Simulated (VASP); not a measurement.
# WF (R3m) in VASP: notebook, part 2 of 2

VASP 6.6.1. The steps go on from the part before.

## Step 5: Single point, PBE+D3(BJ)

This run uses another cell than the first one, of 14.88 Å³/atom.

Contents of INCAR:

```
SYSTEM = WF
ALGO = Normal
EDIFF = 1E-7
ENCUT = 520
GGA = PE
ISIF = 2
ISMEAR = -1
IVDW = 12
LASPH = .TRUE.
LCHARG = .FALSE.
LREAL = .FALSE.
LWAVE = .FALSE.
NBANDS = 18
NELM = 100
PREC = Accurate
SIGMA = 0.05
```

Contents of KPOINTS:

```
k-points
0
G
  11 11 11
  0 0 0
```

Contents of POSCAR:

```
WF
1.0
    1.3614549548      0.7860379084      4.6347538855
   -1.3614549548      0.7860379084      4.6347538855
    0.0000000000     -1.5720712456      4.6347546607
W F
1 1
Direct
    0.8076562443      0.8076562443      0.8076562443
    0.9435837557      0.9435837557      0.9435837557
```

Potentials or basis: VASP PAW PBE potentials, release 64 (W_sv, F).

Started as:

```sh
$ cat potpaw_PBE.64/W_sv/POTCAR potpaw_PBE.64/F/POTCAR > POTCAR
$ mpirun -np 1 vasp_std > vasp.out
```

OUTCAR:

```text
SYSTEM = WF
   EDIFF = 1E-7
   ENCUT = 520
   GGA = PE
   ISIF = 2
   ISMEAR = -1
   IVDW = 12
   LASPH = .TRUE.
   LREAL = .FALSE.
   NELM = 100
   PREC = Accurate
 IVDW          = 12

 ion  position               nearest neighbor table
   1  0.808  0.808  0.808-   2 1.89
   2  0.944  0.944  0.944-   1 1.89

  LATTYP: Found a trigonal (rhomboedric) cell.
 ALAT       =     4.8941147071
 COS(alpha) =     0.8452294730

  Lattice vectors:

 A1 = (   1.3614549548,   0.7860379084,   4.6347538855)
 A2 = (  -1.3614549548,   0.7860379084,   4.6347538855)
 A3 = (   0.0000000000,  -1.5720712456,   4.6347546607)

Analysis of symmetry for initial positions (statically):
=====================================================================
 Subroutine PRICEL returns:
 Original cell was already a primitive cell.

 Routine SETGRP: Setting up the symmetry group for a
 trigonal (rhombohedral) supercell.

 Subroutine GETGRP returns: Found  6 space group operations
 (whereof  6 operations were pure point group operations)
 out of a pool of 12 trial point group operations.

The static configuration has the point symmetry C_3v.

Analysis of symmetry for dynamics (positions and initial velocities):
=====================================================================
 Subroutine PRICEL returns:
 Original cell was already a primitive cell.

 Routine SETGRP: Setting up the symmetry group for a
 trigonal (rhombohedral) supercell.

 Subroutine GETGRP returns: Found  6 space group operations
 (whereof  6 operations were pure point group operations)
 out of a pool of 12 trial point group operations.

The dynamic configuration has the point symmetry C_3v.

[... 108 lines left out ...]
   PSTRESS=    0.0 pullay stress
   NELECT =      21.0000    total number of electrons
   NUPDOWN=      -1.0000    fix difference up-down
   EMIN   =  10.00;   EMAX   =-10.00  energy-range for DOS
   EFERMI =   0.00;   METHOD = LEGACY
   ISMEAR =    -1;   SIGMA  =   0.05  broadening in eV -4-tet -1-fermi 0-gaus
   EFERMI_NEDOS =   21; number of points for ismear=-14 and -15
   IALGO  =     38    algorithm
   IMIX   =      4    mixing-type and parameters
     AMIX     =   0.40;   BMIX     =  1.00
     AMIX_MAG =   1.60;   BMIX_MAG =  1.00
  volume/ion in A,a.u.               =      14.88       100.41
  Fermi-wavevector in a.u.,A,eV,Ry     =   1.457494  2.754263 28.902685  2.124287
  Thomas-Fermi vector in A             =   2.574288
   LORBIT       =      0    0 simple, 1 ext, 2 COOP (PROOUT), +10 PAW based schemes
   GGA     = PE    functional components
   LHFCALC =     F    Hartree Fock is set to
   AEXX    =    0.0000 exact exchange contribution
   IVDW    =    12    specifies the selected vdW correction
   LEPSILON=     F    determine dielectric tensor
   LRPA    =     F    only Hartree local field effects (RPA)
 non-spin polarized calculation
  energy-cutoff  :      520.00
  volume of cell :       29.76
 maximum number of plane-waves:       813
   NGX = 19   NGY = 19   NGZ = 19

 number of electron      21.0000001 magnetization

 Free energy of the ion-electron system (eV)
  ---------------------------------------------------
  ext. energy  EPLUGINS =         0.00000000
  ---------------------------------------------------
  free energy    TOTEN  =       -15.82836419 eV

  energy without entropy =      -15.81796867  energy(sigma->0) =      -15.82316643

 E-fermi :   5.8360     XC(G=0): -11.3061

 val. band max:        5.8270394670   @ k =  -0.2727   0.3636   0.0909
 cond. band min:       5.8430261251   @ k =   0.4545   0.3636   0.1818
 fundamental gap:      0.0159866581
 Fermi energy:         5.8360254298

 k-point     1 :       0.0000    0.0000    0.0000
  band No.  band energies     occupation
      1     -68.3308      2.00000
      2     -33.0526      2.00000
      3     -31.6867      2.00000
      4     -31.6867      2.00000
      5     -18.6566      2.00000
      6      -1.1141      2.00000
[... 481 lines left out ...]
      5     -18.2937      2.00000
      6      -0.7755      2.00000
[... 10 lines left out ...]
     17      20.7483      0.00000
     18      22.2482      0.00000

 [... further k-points ...]

------------------------ aborting loop because EDIFF is reached ----------------------------------------

 Edisp (eV)   -0.53780

 E8    (eV) :    -0.2483

  FORCE on cell =-STRESS in cart. coord.  units (eV):
  Direction    XX          YY          ZZ          XY          YZ          ZX
  --------------------------------------------------------------------------------------
  -------------------------------------------------------------------------------------
  Total      -0.05783    -0.05783     0.51668     0.00000     0.00000     0.00000
  in kB      -3.11341    -3.11341    27.81664     0.00000     0.00001     0.00000
  external pressure =        7.20 kB  Pullay stress =        0.00 kB

 VOLUME and BASIS-vectors are now :
 -----------------------------------------------------------------------------
  energy-cutoff  :      520.00
  volume of cell :       29.76
      direct lattice vectors                 reciprocal lattice vectors
     1.361454955  0.786037908  4.634753886     0.367254163  0.212034314  0.071920322
    -1.361454955  0.786037908  4.634753886    -0.367254163  0.212034314  0.071920322
     0.000000000 -1.572071246  4.634754661     0.000000000 -0.424068556  0.071920531

 POSITION                                       TOTAL-FORCE (eV/Angst)
 -----------------------------------------------------------------------------------
      0.00000      0.00000     11.22986         0.000000     -0.000000     -0.355606
      0.00000      0.00000     13.11984         0.000000      0.000000      0.355606
 -----------------------------------------------------------------------------------
    total drift:                                0.000000     -0.000000      0.000353

  FREE ENERGIE OF THE ION-ELECTRON SYSTEM (eV)
  ---------------------------------------------------
  free  energy   TOTEN  =       -16.3661664922 eV

  energy  without entropy=      -16.3557709637  energy(sigma->0) =      -16.36096873
```

stdout:

```text
POSCAR found type information on POSCAR W F
 POSCAR found :  2 types and       2 ions
 scaLAPACK will be used
 LDA part: xc-table for (Slater+PW92), standard interpolation
 POSCAR, INCAR and KPOINTS ok, starting setup
 FFT: planning ... GRIDC
 FFT: planning ... GRID_SOFT
 FFT: planning ... GRID
 WAVECAR not read
 entering main loop
```

Wall time 2.5 min (1 thread of Intel Xeon 6975P-C (Granite Rapids), shared host); peak memory 0.26 GiB.

What came out:

```
Free energy                : -16.3662 eV
Pressure                   : 0.7 GPa
Largest force              : 0.356 eV/Å
Band gap on the k mesh     : zero (an odd number of electrons rules out a gap without spin polarisation)
Dispersion energy per atom : -0.269 eV
```

Forces in eV/Å, atoms in the order of the input:
```
W    0.000  0.000 -0.356
F    0.000  0.000  0.356
```

Caveat: three body term missing; spin-orbit coupling is left out, which moves the levels of the heavy elements; an odd number of electrons without spin polarisation forces a metal; a magnetic or distorted state may lie lower.

## Step 6: Summary

| level | cell | cutoff (eV) | gap on the mesh (eV) | pressure (GPa) | largest force (eV/Å) |
| --- | --- | --- | --- | --- | --- |
| PBE | a = 5.413 Å, angles 29.8°, 2 atoms, atomic positions A | 600 | none | -6.9 | 0.66 |
| PBE+D3(BJ) | a = 4.860 Å, angles 32.5°, 2 atoms, atomic positions B | 520 | none | 1.1 | 0.35 |
| PBE+D4 | a = 4.861 Å, angles 32.5°, 2 atoms, atomic positions B | 520 | none | 1.1 | 0.35 |
| PBE+D3(BJ) | a = 4.894 Å, angles 32.3°, 2 atoms, atomic positions C | 520 | none | 0.7 | 0.36 |

Alike in all rows: task single point; potentials or basis VASP PAW PBE potentials, release 64 (W_sv, F); no spin polarisation; k mesh 11 × 11 × 11; smearing fermi-dirac 0.05 eV.

Caveats: spin-orbit coupling is left out, which moves the levels of the heavy elements; an odd number of electrons without spin polarisation forces a metal; a magnetic or distorted state may lie lower; the cell stands under tension (at least some runs); three body term missing (at least some runs).

Total energies depend on the potentials used, so only differences within one code and one set of settings carry meaning.

The gap in the log of VASP goes by the Fermi energy; the results here count the filled bands.